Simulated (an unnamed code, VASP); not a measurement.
MoS2: VASP beside the unnamed code

```
Mo S
1.0
     1.54987    0.89482    6.12333
    -1.54987    0.89482    6.12333
     0.00000   -1.78964    6.12333
Mo S
1 2
Cartesian
  0.0000 0.0000 0.0000
  0.0000 0.0000 13.7481
  0.0000 0.0000 10.7446
```

Change from the starting cell: equal xx and yy strain of -2 %.

Alike in both runs: task single point; functional PBEsol; k mesh 13 × 13 × 13; occupations fermi-dirac, width 0.05 eV; no spin polarisation.

|  | VASP | unnamed code |
| --- | --- | --- |
| version | VASP 6.6.1 | unnamed code |
| potentials or method | VASP PAW PBE potentials, release 64 (Mo_sv, S), cutoff 520 eV | all-electron LAPW, scalar-relativistic |

The unnamed code gave:

```
pressure (GPa)                                                : 11.5
traceless stress, the component that is largest in VASP (GPa) : 3.37
rms of the force components (eV/Å)                            : 0.720
```

Problem. What did VASP give for the same quantities?

Solution. Pressure (GPa): 11.4; traceless stress, the component that is largest in VASP (GPa): 3.35; rms of the force components (eV/Å): 0.718.

VASP's potentials were made for PBE, not for PBEsol. Atom by atom the forces differ by 0.002 eV/Å (rms over components). The unnamed code ran all-electron here, and VASP with PAW potentials.

Time and hardware:

- unnamed code: 156 s of wall time on 1 thread of an Intel Xeon Platinum 8488C (Sapphire Rapids), started by `dft run input.yaml --threads 1 --pin off --max-ram 6144MiB --backend cpu --events-out ev --progress --plain --runs-dir out`.

Each run was timed once on a host shared with other jobs, which can slow it. A time includes anything else that the run computed. The unnamed code was a development build. These times show the scale of the cost.
